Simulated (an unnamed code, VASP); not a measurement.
Two plane-wave programs on Au

```
Au
1.0
     2.90000    0.00000    0.00000
    -1.45000    2.51147    0.00000
     0.00000    0.00000    4.92880
Au
2
Direct
  0.33333 0.66667 0.75000
  0.66667 0.33333 0.25000
```

Change from the starting cell: z stretched by +1 %, ions relaxed.

Alike in both runs: functional PBE; k mesh 18 × 18 × 10; occupations fermi-dirac, width 0.05 eV; no spin polarisation.

The unnamed code relaxed the structure, and its values are those at the end. VASP's run is a single point on that final structure, the one shown.

|  | VASP | unnamed code |
| --- | --- | --- |
| version | VASP 6.6.1 | unnamed code |
| potentials or method | VASP PAW PBE potentials, release 64 (Au) | plane-wave PAW, scalar-relativistic |
| plane-wave cutoff (eV) | 520 | 420 |
| valence electrons in the cell | 22 | 38 |

|  | VASP | unnamed code | unnamed code less VASP |
| --- | --- | --- | --- |
| pressure (GPa) | 0.4 | 0.6 | +0.23 |

The functional is the same, so the differences come from potentials, cutoffs and numerics. VASP's potentials hold 22 valence electrons a cell and the unnamed code's 38, so a difference there can come from the potentials and not from the codes. The unnamed code's warnings: stress scf threshold loose.

Spin-orbit coupling is off throughout.

Run times:

- unnamed code: 13 s of wall time on 1 thread of an Arm Neoverse V1, started by `dft run input.yaml --threads 1 --pin off --max-ram 3072MiB --backend cpu --events-out ev --progress --plain --runs-dir out`.

Each run was timed once on a shared host, so it is rough. The unnamed code's time covers its whole relaxation. The unnamed code was a development build.
